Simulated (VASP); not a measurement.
Hf2ZrS6:

```xyz
9
Lattice="6.2298 0.0000 0.0000 -3.1149 5.3952 0.0000 0.0000 0.0000 5.8863" Properties=species:S:1:pos:R:3 pbc="T T T"
Zr    0.0000    0.0000    0.0000
Hf    0.0000    3.5968    0.0000
Hf    3.1149    1.7984    0.0000
S     4.1532    0.0000    4.4859
S     1.0383    1.7984    4.4859
S    -2.0766    3.5968    4.4859
S     2.0766    0.0000    1.4004
S    -1.0383    1.7984    1.4004
S     2.0766    3.5968    1.4004
```

```yaml
Program: VASP 6.6.1
Task: relaxation of cell and atoms
Functional: PBE
Potentials_or_basis: VASP PAW PBE potentials, release 64 (Zr_sv, Hf_pv, S)
Cutoff: 600 eV
k_mesh: 3 × 3 × 4
Occupations: gaussian, width 0.1 eV
Spin: no spin polarisation
```

At the start: pressure 6.9 GPa; volume 21.98 Å³/atom.

**Question.** Where does the relaxation end?

**Answer.** Over 12 steps the energy falls by 37.9 meV/atom and the volume is 25.07 Å³/atom (+14.1 %); space group P-31m (No. 162, to 0.1 Å) before and after.

The path:
```tsv
step	energy change (eV)	largest force (eV/Å)	pressure (GPa)	volume (Å³)
1	0.0000	0.8746	6.89	197.84
2	0.2161	1.1500	-7.12	226.18
3	-0.2762	0.1792	-0.09	209.32
4	-0.2764	0.1709	0.03	209.08
5	-0.2863	0.1201	0.08	209.49
6	-0.2943	0.1223	0.17	210.23
7	-0.2945	0.1331	0.18	210.33
8	-0.3016	0.1190	0.13	211.59
9	-0.3180	0.0779	0.03	215.38
10	-0.3315	0.0588	-0.07	223.04
11	-0.3390	0.0166	0.04	224.40
12	-0.3410	0.0263	0.15	225.64
```

Final structure:
```yaml
crystal:
  lattice:
    - [6.32603, 0.00000, 0.00000]
    - [-3.16301, 5.47850, 0.00000]
    - [0.00000, 0.00000, 6.51061]
  atoms:
    - { symbol: Zr, position: [0.00000, 0.00000, 0.00000] }
    - { symbol: Hf, position: [0.33333, 0.66667, 0.00000] }
    - { symbol: Hf, position: [0.66667, 0.33333, 0.00000] }
    - { symbol: S, position: [0.66420, 0.00000, 0.77750] }
    - { symbol: S, position: [0.33580, 0.33580, 0.77750] }
    - { symbol: S, position: [0.00000, 0.66420, 0.77750] }
    - { symbol: S, position: [0.33580, 0.00000, 0.22250] }
    - { symbol: S, position: [0.00000, 0.33580, 0.22250] }
    - { symbol: S, position: [0.66420, 0.66420, 0.22250] }
```

Caveat: this functional lacks dispersion, which binds layers or chains, so the pressure and a relaxed spacing across them are unreliable.

Cost: the PBE cell relaxation behind this (9 atoms in its input) took 9.3 min of wall time on one MPI rank of Intel Xeon 6975P-C (Granite Rapids). Command: `mpirun -np 1 vasp_std > vasp.out`. The host was shared with other jobs, which can slow a run.
